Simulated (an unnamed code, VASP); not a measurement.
# Be3SbAs in VASP and in the unnamed code

```
As Sb Be
1.0
     4.97768    0.00000    0.00000
     0.00000    4.97768    0.00000
     0.00000    0.00000    4.97768
As Sb Be
1 1 3
Cartesian
  0.0000 0.0000 0.0000
  2.4888 2.4888 2.4888
  2.4888 2.4888 0.0000
  2.4888 0.0000 2.4888
  0.0000 2.4888 2.4888
```

Alike in both runs: task single point; functional LDA; k mesh 4 × 4 × 4; occupations gaussian, width 0.05 eV; no spin polarisation.

```csv
,VASP,unnamed code
version,VASP 6.6.1,unnamed code
potentials or method,"VASP PAW LDA potentials, release 64 (As, Sb, Be)","scalar-relativistic, plane waves, PAW"
plane-wave cutoff (eV),600,420
valence electrons in the cell,16,36
```

The unnamed code gave:

```
gap on the k mesh at the Fermi level (eV) : none
pressure (GPa)                            : -10.0
```

Problem. Which values does VASP return?

Solution. gap on the k mesh at the Fermi level (eV): none; pressure (GPa): -9.8.

LDA's correlation is that of Perdew and Zunger in VASP and of Perdew and Wang (1992) in the unnamed code. A gap of «none» marks a metal or a gap that the smearing closes. VASP's potentials hold 16 valence electrons a cell and the unnamed code's 36, so a difference there can come from the potentials and not from the codes.

Spin-orbit coupling is off throughout.

Time and hardware:

|  | VASP | unnamed code |
| --- | --- | --- |
| wall time | not given | 1.3 s |
| run on | 1 core | 1 thread |
| processor | Intel Xeon 8481C | Intel Xeon 6975P-C (Granite Rapids) |
| launch command | `mpirun -np 1 vasp_std > vasp.out` | `dft run input.yaml --threads 1 --pin off --max-ram 1228MiB --backend cpu --events-out ev --progress --plain --runs-dir out` |

Each run was timed once on a host shared with other jobs, which can slow it. A time includes anything else that the run computed. The unnamed code was a development build. These times show the scale of the cost.
